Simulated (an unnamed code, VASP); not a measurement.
Pb in VASP and in the unnamed code

File INCAR:

```
PREC = Accurate
ENCUT = 520
EDIFF = 1E-6
ISMEAR = 0
SIGMA = 0.15
LREAL = False
LASPH = True
NELM = 80
ALGO = Fast
ISIF = 2
LWAVE = False
LCHARG = False
GGA = PS
NBANDS = 21
```

Contents of KPOINTS:

```
regular mesh
0
Gamma
  18 18 10
```

POSCAR

```
Pb
1.0
    3.6192007182      0.0000000000      0.0000000000
   -1.8096003591      3.1343197634      0.0000000000
    0.0000000000      0.0000000000      5.8136000000
Pb
2
Direct
    0.3333333333      0.6666666667      0.2500000000
    0.6666666667      0.3333333333      0.7500000000
```

Input for the unnamed code:

```yaml
crystal:
  lattice:
    - [3.6192007182, 0.0, 0.0]
    - [-1.8096003591, 3.1343197634, 0.0]
    - [0.0, 0.0, 5.8136]
  atoms:
    - { symbol: Pb, position: [0.3333333333, 0.6666666667, 0.25] }
    - { symbol: Pb, position: [0.6666666667, 0.3333333333, 0.75] }
basis:
  ecutwfc: 420
kpoints:
  mp_grid: { grid: [18, 18, 10] }
hamiltonian:
  xc: pbesol
scf:
  occupations: { method: gaussian, width: 0.15 }
output:
  forces: true
  stress: true
  eigenvalues: true
```

Change from the starting cell: strain +0.040 along x and y, +0.040 along z, atoms carried along.

Alike in both runs: task single point; functional PBEsol; k mesh 18 × 18 × 10; occupations gaussian, width 0.15 eV; no spin polarisation.

```csv
,VASP,unnamed code
version,VASP 6.6.1,unnamed code
potentials or method,"VASP PAW PBE potentials, release 64 (Pb_d)","scalar-relativistic, plane waves, PAW"
plane-wave cutoff (eV),520,420
valence electrons in the cell,28,28
```

|  | VASP | unnamed code | unnamed code less VASP |
| --- | --- | --- | --- |
| gap on the k mesh at the Fermi level (eV) | none | none | - |
| pressure (GPa) | -3.7 | -3.7 | +0.07 |
| traceless stress, the component that is largest in VASP (GPa) | 0.78 | 0.78 | 0.000 |

VASP's potentials were made for PBE, not for PBEsol. A gap of «none» marks a metal or a gap that the smearing closes.

Spin-orbit coupling is off throughout.

Cost of the runs:

|  | VASP | unnamed code |
| --- | --- | --- |
| wall time | not given | 16 s |
| run on | 1 core | 1 thread |
| processor | Intel Xeon Platinum 8375C (Ice Lake) | Arm Neoverse V1 |
| launch command | `mpirun -np 1 vasp_std > vasp.out` | `dft run input.yaml --threads 1 --pin off --max-ram 2560MiB --backend cpu --events-out ev --progress --plain --runs-dir out` |

Each time is that of a single run on a shared host, so it is rough. A run may also have computed things that aren't shown. The unnamed code was a development build.
